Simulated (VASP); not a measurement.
**LiHF2: single point with LDA**

Crystal: LiHF2.

```
Li H F
1.0
     2.48604   -1.44433   -0.25008
     2.48604    1.44018   -0.22485
    -2.85763    0.04044    4.62221
Li H F
1 1 2
Direct
  0.00000 0.00000 0.00000
  0.00000 0.00000 0.50000
  0.17721 0.17721 0.76241
  0.82279 0.82279 0.23759
```

This cell differs from its parent crystal: strain +0.0175 x Voigt [0, 0, 0, 1, 0, 0].

```json
{
  "Program": "VASP 6.6.1",
  "Task": "single point",
  "Functional": "LDA",
  "Potentials or basis": "VASP PAW LDA potentials, release 64 (Li_sv, H, F)",
  "Cutoff": "520 eV",
  "k mesh": "10 × 10 × 6",
  "Occupations": "gaussian, width 0.05 eV",
  "Spin": "no spin polarisation",
  "Dipole correction": "no",
  "Further INCAR settings": "ALGO = Normal; EDIFF = 1e-06; NBANDS = 17"
}
```

```json
{
  "Largest force": "0.101 eV/Å",
  "Band gap on the k mesh": "8.20 eV, indirect (least direct gap 8.44 eV)"
}
```

Forces on the atoms (eV/Å):
```
Li   0.000  0.000  0.000
H    0.000  0.000  0.000
F    0.010  0.039  0.092
F   -0.010 -0.039 -0.092
```

Levels at points of the mesh, in eV from the valence-band top:
| k point | band 5 | band 6 | band 7 | band 8 | band 9 | band 10 | band 11 | band 12 | band 13 | band 14 |
| --- | --- | --- | --- | --- | --- | --- | --- | --- | --- | --- |
| (0.00, 0.00, 0.00) | -0.45 | -0.40 | -0.34 | -0.25 | -0.24 | 8.20 | 12.93 | 17.22 | 18.64 | 20.23 |
| (0.50, 0.00, 0.00) | -2.92 | -1.77 | -1.29 | -1.24 | -0.18 | 13.48 | 14.20 | 14.40 | 16.37 | 18.84 |
| (0.00, 0.50, 0.00) | -2.92 | -1.78 | -1.30 | -1.19 | -0.20 | 13.57 | 14.16 | 14.26 | 16.46 | 18.82 |
| (0.50, 0.50, 0.00) | -2.94 | -1.73 | -1.30 | -1.19 | -0.19 | 13.47 | 14.18 | 14.34 | 16.38 | 18.88 |
| (0.00, 0.00, 0.50) | -2.03 | -0.63 | -0.63 | -0.05 | 0.00 | 9.04 | 12.65 | 15.79 | 19.85 | 19.93 |
| (0.50, 0.00, 0.50) | -2.78 | -1.71 | -0.85 | -0.66 | -0.58 | 11.70 | 13.61 | 16.58 | 18.16 | 18.21 |
| (0.00, 0.50, 0.50) | -2.78 | -1.66 | -0.87 | -0.68 | -0.62 | 11.66 | 13.63 | 16.35 | 18.16 | 18.42 |
| (0.50, 0.50, 0.50) | -2.77 | -1.74 | -0.86 | -0.68 | -0.61 | 11.71 | 13.62 | 16.51 | 18.16 | 18.28 |

It took 99 s on 1 thread of Intel(R) Xeon(R) Platinum 8259CL CPU @ 2.50GHz (Skylake/Cascade Lake), with other jobs on the host, peak memory 0.24 GiB.

Caveat: the cell differs from its parent crystal (strain +0.0175 x Voigt [0, 0, 0, 1, 0, 0]). A k mesh can miss the band edges.
